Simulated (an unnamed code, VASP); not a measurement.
**Mo in VASP and in the unnamed code**

```
Mo
1.0
     0.00000    2.09560    1.85380
     2.09560    0.00000    1.85380
     2.09560    2.09560    0.00000
Mo
1
Direct
  0.00000 0.00000 0.00000
```

Change from the starting cell: strain +0.040 along x and y, -0.080 along z, atoms carried along.

Alike in both runs: task single point; functional PBE; k mesh 20 × 20 × 20; occupations gaussian, width 0.15 eV; no spin polarisation.

|  | VASP | unnamed code |
| --- | --- | --- |
| version | VASP 6.6.1 | unnamed code |
| potentials or method | VASP PAW PBE potentials, release 64 (Mo_sv) | scalar-relativistic, plane waves, PAW |
| plane-wave cutoff (eV) | 520 | 420 |
| valence electrons in the cell | 14 | 14 |

```csv
,VASP,unnamed code,unnamed code less VASP
gap on the k mesh at the Fermi level (eV),none,none,-
pressure (GPa),-3.4,-3.8,-0.43
"traceless stress, the component that is largest in VASP (GPa)",-14.80,-14.82,-0.014
```

A gap of «none» marks a metal or a gap that the smearing closes.

Time and hardware:

|  | VASP | unnamed code |
| --- | --- | --- |
| wall time | not given | 2.7 s |
| run on | 1 core | 1 thread |
| processor | Intel Xeon 8259CL | not recorded |
| launch command | `mpirun -np 1 vasp_std > vasp.out` | `dft run input.yaml --threads 1 --pin off --max-ram 1228MiB --backend cpu --events-out ev --progress --plain --runs-dir out` |

Each run was timed once on a shared host, so it is rough. A run may also have computed things that aren't shown. The unnamed code was a development build. These times show the scale of the cost.
